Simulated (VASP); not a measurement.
Here is a VASP 6.6.1 calculation.

The input INCAR:

```
PREC = Accurate ; ENCUT = 520
EDIFF = 1E-7 ; ISMEAR = 0
SIGMA = 0.1 ; LREAL = F
LASPH = T ; NELM = 100
ALGO = Fast ; ISIF = 2
LWAVE = F ; LCHARG = F
GGA = PE ; NBANDS = 14
```

Contents of KPOINTS:

```
Automatic mesh
0
Gamma
  18 18 18
```

Contents of POSCAR:

```
Bi
1.0
    2.3175267359      1.3380246848      1.8897444918
   -2.3175267359      1.3380246848      1.8897444918
    0.0000000000     -2.6760493696      1.8897444919
Bi
1
Direct
    0.5000000000      0.5000000000      0.5000000000
```

Potentials or basis: VASP PAW PBE potentials, release 64 (Bi_d).

Launch:

```console
$ cat potpaw_PBE.64/Bi_d/POTCAR > POTCAR
$ mpirun -np 1 vasp_std > vasp.out
```

Q: Predict the pressure.

A: -0.1 GPa.

Q: Predict the band gap on the k mesh.

A: Zero (an odd number of electrons rules out a gap without spin polarisation).

Caveat: spin-orbit coupling is left out, which moves the levels of the heavy elements.

Timing: the PBE single point behind this took 1.9 min of wall time on one MPI rank of Intel Xeon Platinum 8259CL (Skylake/Cascade Lake). The host was shared with other jobs.
